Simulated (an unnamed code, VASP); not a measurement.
## TaGaMo3: VASP beside the unnamed code

```
Ta Ga Mo
1.0
     5.05343    0.00000    0.00000
    -2.52671    4.37640    0.00000
     0.00000    0.00000    8.39821
Ta Ga Mo
2 2 6
Direct
  0.00000 0.00000 0.25000
  0.00000 0.00000 0.75000
  0.33333 0.66667 0.25000
  0.66667 0.33333 0.75000
  0.50000 0.00000 0.00000
  0.00000 0.50000 0.00000
  0.50000 0.50000 0.00000
  0.50000 0.00000 0.50000
  0.00000 0.50000 0.50000
  0.50000 0.50000 0.50000
```

Alike in both runs: functional PBE; k mesh 6 × 6 × 2; occupations gaussian, width 0.1 eV; no spin polarisation.

The unnamed code relaxed the structure, and its values are those at the end. VASP's run is a single point on that final structure, the one shown.

```csv
,VASP,unnamed code
version,VASP 6.6.1,unnamed code
potentials or method,"VASP PAW PBE potentials, release 64 (Ta_pv, Ga_d, Mo_sv)","scalar-relativistic, plane waves, PAW"
plane-wave cutoff (eV),520,420
valence electrons in the cell,132,136
```

```tsv
	VASP	unnamed code	unnamed code less VASP
gap on the k mesh at the Fermi level (eV)	none	none	-
pressure (GPa)	0.5	0.1	-0.40
```

A gap of «none» marks a metal or a gap that the smearing closes. VASP's potentials hold 132 valence electrons a cell and the unnamed code's 136, so a difference there can come from the potentials and not from the codes.

The k mesh is coarse, so the values compare programs but aren't converged. Spin-orbit coupling is off throughout.

Time and hardware:

- unnamed code: 50 s of wall time on 1 thread of an Intel Xeon Platinum 8259CL (Skylake/Cascade Lake), started by `dft run input.yaml --threads 1 --pin off --max-ram 2560MiB --backend cpu --events-out ev --progress --plain --runs-dir out`.

Each run was timed once on a shared host, so it is rough. The unnamed code's time covers its whole relaxation, of 4 steps. The unnamed code was a development build.
